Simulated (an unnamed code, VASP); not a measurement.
**C in VASP and in the unnamed code**

```
C
1.0
     2.46466    0.00000    0.00000
    -1.23233    2.13446    0.00000
     0.00000    0.00000    3.57197
C
2
Direct
  0.31710 0.66667 0.99124
  0.68290 0.33333 0.00876
```

Change from the starting cell: mode 4 frozen in at -0.031 Å and mode 5 at -0.040 Å (largest displacements).

Alike in both runs: task single point; functional PBE; dispersion D3(BJ); k mesh 21 × 21 × 12; occupations gaussian, width 0.15 eV; no spin polarisation.

|  | VASP | unnamed code |
| --- | --- | --- |
| version | VASP 6.6.1 | unnamed code |
| potentials or method | VASP PAW PBE potentials, release 64 (C) | scalar-relativistic, plane waves, PAW |
| plane-wave cutoff (eV) | 520 | 520 |
| valence electrons in the cell | 8 | 8 |

The unnamed code gave:

| Property | Result |
| --- | --- |
| gap on the k mesh at the Fermi level (eV) | none |
| pressure (GPa) | 2.5 |
| traceless stress, the component that is largest in VASP (GPa) | 7.73 |
| rms of the force components (eV/Å) | 2.535 |

Q: Estimate VASP's values.

A: gap on the k mesh at the Fermi level (eV): none; pressure (GPa): 2.9; traceless stress, the component that is largest in VASP (GPa): 7.86; rms of the force components (eV/Å): 2.539.

Atom by atom the forces differ by 0.004 eV/Å (rms over components). A gap of «none» marks a metal or a gap that the smearing closes.

Time and hardware:

- unnamed code: 62 s of wall time on 1 thread of an Arm Neoverse N1, started by `dft run input.yaml --threads 1 --pin off --max-ram 2048MiB --backend cpu --events-out ev --progress --plain --runs-dir out`.

Each time is that of a single run on a host shared with other jobs, which can slow it. A time includes anything else that the run computed. The unnamed code was a development build.
